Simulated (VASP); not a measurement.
A run of VASP 6.6.1 is set up as follows.

Contents of INCAR:

```
SYSTEM = InO5
PREC = Accurate
ENCUT = 600
EDIFF = 1E-6
ISMEAR = 0
SIGMA = 0.1
LREAL = .False.
LASPH = .True.
NELM = 120
ALGO = Normal
ISIF = 2
LWAVE = .False.
LCHARG = .False.
GGA = PE
NBANDS = 30
GGA_COMPAT = .False.
```

Contents of KPOINTS:

```
Automatic mesh
0
Gamma
  6 6 4
  0 0 0
```

The input POSCAR:

```
InO5
1.0
    4.6902419500      0.0000000000      0.0000000000
   -2.3451209800      4.0618686800      0.0000000000
    0.0000000000      0.0000000000      4.3004606200
In O
1 5
Direct
    0.0000000000      0.0000000000      0.0000000000
    0.3130345300      0.0000000000      0.5000000000
    0.6869654700      0.6869654700      0.5000000000
    0.0000000000      0.3130345300      0.5000000000
    0.3333333300      0.6666666700      0.0000000000
    0.6666666700      0.3333333300      0.0000000000
```

Potentials or basis: VASP PAW PBE potentials, release 64 (In_d, O).

The run is started by

```sh
$ cat potpaw_PBE.64/In_d/POTCAR potpaw_PBE.64/O/POTCAR > POTCAR
$ mpirun -np 1 vasp_std > vasp.out
```

Task: Estimate the band gap on the k mesh.

Result: Zero (an odd number of electrons rules out a gap without spin polarisation).

Task: Predict the pressure.

Result: -21.8 GPa.

Task: Estimate the largest force.

Result: 1.218 eV/Å.

Stress tensor (GPa, compression positive):
```
-21.10   0.00   0.00
  0.00 -21.10   0.00
  0.00   0.00 -23.07
```

Caveat: the k points lie up to 0.37 Å⁻¹ apart, too coarse for converged energies and pressures of a metal; spin-orbit coupling is left out, which moves the levels of the heavy elements; an odd number of electrons without spin polarisation forces a metal; a magnetic or distorted state may lie lower.

Time and hardware: the PBE single point behind this (6 atoms in its input) took 2.2 min of wall time on one MPI rank of Intel Xeon 8481C. The host was shared, so the time is rough.
